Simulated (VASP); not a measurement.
# Ta4O (P4/mmm) in VASP: notebook, part 2 of 2

VASP 6.6.1.

### 3 Single point, PBEsol

Input file INCAR:

```
SYSTEM = Ta4O
PREC     = Accurate       ! precision mode
ENCUT    = 520            ! plane-wave cutoff, eV
EDIFF    = 1E-6           ! SCF threshold, eV
ISMEAR   = 0              ! smearing method
SIGMA    = 0.3            ! smearing width, eV
LREAL    = .FALSE.        ! projectors in reciprocal space
LASPH    = .TRUE.         ! aspherical terms in the spheres
NELM     = 60             ! most SCF steps
ALGO     = Normal         ! electronic algorithm
ISIF     = 2              ! what is computed and relaxed
LWAVE    = .FALSE.        ! write WAVECAR
LCHARG   = .TRUE.         ! write CHGCAR
GGA      = PS             ! functional
LELF     = .TRUE.         ! ELF
LVHAR    = .TRUE.       
NBANDS   = 33             ! bands
```

Input file KPOINTS:

```
regular mesh
0
G
  12 12 6
  0 0 0
```

Input file POSCAR:

```
Ta4O
1.0
    3.2574970000      0.0000000000      0.0000000000
    0.0000000000      3.2574970000      0.0000000000
    0.0000000000      0.0000000000      7.4093410000
Ta O
4 1
Direct
    0.0000000000      0.0000000000      0.5000000000
    0.5000000000      0.5000000000      0.7831580000
    0.5000000000      0.5000000000      0.2168420000
    0.0000000000      0.0000000000      0.0000000000
    0.5000000000      0.5000000000      0.5000000000
```

Potentials or basis: VASP PAW PBE potentials, release 64 (Ta_pv, O).

On the command line:

```console
$ cat potpaw_PBE.64/Ta_pv/POTCAR potpaw_PBE.64/O/POTCAR > POTCAR
$ mpirun -np 1 vasp_std > vasp.out
```

Wall time 1.7 min (1 thread of AMD EPYC 9R45 (Zen 5), shared host); peak memory 0.31 GiB.

The run converged. Its results:

- Free energy: -58.5442 eV
- Pressure: -7.7 GPa
- Largest force: 0.062 eV/Å
- Band gap on the k mesh: zero (bands 25 and 26 overlap by 0.98 eV)

Forces on the atoms (eV/Å):
```
Ta   0.000  0.000  0.000
Ta   0.000  0.000 -0.062
Ta   0.000  0.000  0.062
Ta   0.000  0.000  0.000
O    0.000  0.000  0.000
```

Stress tensor (GPa, compression positive):
```
-7.59  0.00  0.00
 0.00 -7.59  0.00
 0.00  0.00 -7.93
```

Levels at points of the mesh, in eV from the Fermi level:
| k point | band 21 | band 22 | band 23 | band 24 | band 25 | band 26 | band 27 | band 28 | band 29 | band 30 |
| --- | --- | --- | --- | --- | --- | --- | --- | --- | --- | --- |
| (0.00, 0.00, 0.00) | -2.62 | -1.54 | -0.45 | -0.45 | -0.24 | 0.49 | 1.04 | 1.04 | 1.28 | 1.61 |
| (0.50, 0.00, 0.00) | -1.47 | -1.10 | -0.92 | -0.66 | 0.22 | 0.91 | 0.93 | 1.33 | 1.73 | 1.94 |
| (0.50, 0.50, 0.00) | -2.02 | -1.49 | -1.49 | -0.65 | -0.65 | 1.62 | 2.37 | 2.77 | 2.77 | 3.19 |
| (0.00, 0.00, 0.50) | -3.47 | -0.56 | -0.52 | -0.52 | 0.12 | 0.68 | 0.68 | 0.76 | 1.06 | 1.82 |
| (0.50, 0.00, 0.50) | -1.69 | -1.18 | -1.01 | -0.63 | -0.42 | 1.04 | 1.31 | 1.55 | 1.84 | 2.33 |
| (0.50, 0.50, 0.50) | -2.72 | -1.69 | -1.69 | 0.04 | 0.04 | 1.62 | 1.93 | 1.93 | 2.88 | 3.19 |

Caveat: the cell stands under tension; so wide a smearing shifts energies and pressures; the PAW data sets were made with another functional, which shifts forces and pressure a little; spin-orbit coupling is left out, which moves the levels of the heavy elements.

### 4 Single point, PBEsol

Input file INCAR:

```
  ALGO = Normal
  EDIFF = 1E-6
  ENCUT = 520
  GGA = PS
  ISIF = 2
  ISMEAR = -1
  LASPH = T
  LCHARG = F
  LREAL = F
  LWAVE = F
  NBANDS = 33
  NELM = 60
  PREC = Accurate
  SIGMA = 0.01
```

Input file KPOINTS:

```
k-points
0
Gamma
  12 12 6
```

POSCAR is that of step 3.

Potentials or basis: VASP PAW PBE potentials, release 64 (Ta_pv, O).

On the command line:

```console
$ cat potpaw_PBE.64/Ta_pv/POTCAR potpaw_PBE.64/O/POTCAR > POTCAR
$ mpirun -np 1 vasp_std > vasp.out
```

OUTCAR:

```text
EDIFF = 1E-6
   ENCUT = 520
   GGA = PS
   ISIF = 2
   ISMEAR = -1
   LASPH = T
   LREAL = F
   NELM = 60
   PREC = Accurate

 ion  position               nearest neighbor table
   1  0.000  0.000  0.500-   5 2.30   5 2.30   5 2.30   5 2.30   3 3.12   3 3.12   2 3.12   3 3.12
                             2 3.12   2 3.12   3 3.12   2 3.12
   2  0.500  0.500  0.783-   5 2.10   4 2.81   4 2.81   4 2.81   4 2.81   1 3.12   1 3.12   1 3.12
                             1 3.12   3 3.21
[... 1072 lines left out ...]
  --------------------------------------------------------------------------------------
  -------------------------------------------------------------------------------------
  Total       -3.8124931     -3.8124931     -4.0114586      0.0000000      0.0000000      0.0000000
  in kB      -77.6912344    -77.6912344    -81.7457647      0.0000000      0.0000000      0.0000000
  external PRESSURE =     -79.0427445 kB  Pullay stress =       0.0000000 kB

 VOLUME and BASIS-vectors are now :
 -----------------------------------------------------------------------------
  energy-cutoff  :      520.00
  volume of cell :       78.62
      direct lattice vectors                 reciprocal lattice vectors
     3.257497000  0.000000000  0.000000000     0.306984166  0.000000000  0.000000000
     0.000000000  3.257497000  0.000000000     0.000000000  0.306984166  0.000000000
     0.000000000  0.000000000  7.409341000     0.000000000  0.000000000  0.134964769

 POSITION                                       TOTAL-FORCE (eV/Angst)
 -----------------------------------------------------------------------------------
      0.00000      0.00000      3.70467        -0.000000     -0.000000      0.000000
      1.62875      1.62875      5.80268        -0.000000      0.000000     -0.048583
      1.62875      1.62875      1.60666         0.000000      0.000000      0.048583
      0.00000      0.00000      0.00000        -0.000000     -0.000000      0.000000
      1.62875      1.62875      3.70467        -0.000000     -0.000000      0.000000
 -----------------------------------------------------------------------------------
    total drift:                                0.000000     -0.000000      0.000000

  FREE ENERGIE OF THE ION-ELECTRON SYSTEM (eV)
  ---------------------------------------------------
  free  energy   TOTEN  =       -58.4955688693 eV

  energy  without entropy=      -58.4950853263  energy(sigma->0) =      -58.49532710
```

OSZICAR:

```text
N       E                     dE             d eps       ncg     rms          rms(c)
DAV:   1     0.487243948903E+03    0.48724E+03   -0.27690E+04  7408   0.158E+03
DAV:   2    -0.374478762648E+02   -0.52469E+03   -0.50876E+03  8270   0.465E+02
DAV:   3    -0.625578895736E+02   -0.25110E+02   -0.24477E+02  9432   0.937E+01
DAV:   4    -0.630588874900E+02   -0.50100E+00   -0.49394E+00  9085   0.126E+01
DAV:   5    -0.630712717461E+02   -0.12384E-01   -0.12365E-01  9590   0.156E+00    0.306E+01
DAV:   6    -0.601996671410E+02    0.28716E+01   -0.27188E+01  9707   0.350E+01    0.151E+01
DAV:   7    -0.595206196733E+02    0.67905E+00   -0.16684E+01 10105   0.174E+01    0.105E+01
DAV:   8    -0.585235547564E+02    0.99706E+00   -0.37234E+00  9503   0.116E+01    0.245E+00
DAV:   9    -0.584973725033E+02    0.26182E-01   -0.36024E-01  9217   0.362E+00    0.701E-01
DAV:  10    -0.584962932047E+02    0.10793E-02   -0.28350E-02  9045   0.103E+00    0.391E-01
DAV:  11    -0.584957504982E+02    0.54271E-03   -0.52283E-03 10083   0.517E-01    0.910E-02
DAV:  12    -0.584955957803E+02    0.15472E-03   -0.15085E-03  9611   0.271E-01    0.526E-02
DAV:  13    -0.584955779612E+02    0.17819E-04   -0.13733E-04  9845   0.707E-02    0.288E-02
DAV:  14    -0.584955692122E+02    0.87490E-05   -0.71301E-05  9839   0.540E-02    0.495E-03
DAV:  15    -0.584955688693E+02    0.34294E-06   -0.22696E-06  7183   0.102E-02
   1 F= -.58495569E+02 E0= -.58495327E+02  d E =-.483543E-03
```

Run time: 98 s. Hardware: 1 thread of AMD EPYC 9R45 (Zen 5), shared host; peak memory 0.31 GiB.

What came out:

```
Free energy            : -58.4956 eV
Pressure               : -7.9 GPa
Largest force          : 0.049 eV/Å
Band gap on the k mesh : zero (bands 25 and 26 overlap by 0.98 eV)
```

Forces on the atoms (eV/Å):
```
Ta   0.000  0.000  0.000
Ta   0.000  0.000 -0.049
Ta   0.000  0.000  0.049
Ta   0.000  0.000  0.000
O    0.000  0.000  0.000
```

Caveat: the cell stands under tension; the PAW data sets were made with another functional, which shifts forces and pressure a little; spin-orbit coupling is left out, which moves the levels of the heavy elements.

### 5 Summary

```csv
smearing,gap on the mesh (eV),pressure (GPa),largest force (eV/Å)
gaussian 0.01 eV,none,-7.9,0.04
gaussian 0.3 eV,none,-7.7,0.06
fermi-dirac 0.01 eV,none,-7.9,0.05
```

Alike in all rows: task single point; level PBEsol; potentials or basis VASP PAW PBE potentials, release 64 (Ta_pv, O); no spin polarisation; cell as given; k mesh 12 × 12 × 6; cutoff (eV) 520.

Caveats: the cell stands under tension; the PAW data sets were made with another functional, which shifts forces and pressure a little; spin-orbit coupling is left out, which moves the levels of the heavy elements; so wide a smearing shifts energies and pressures (at least some runs).

Total energies depend on the potentials used, so only differences within one code and one set of settings carry meaning.
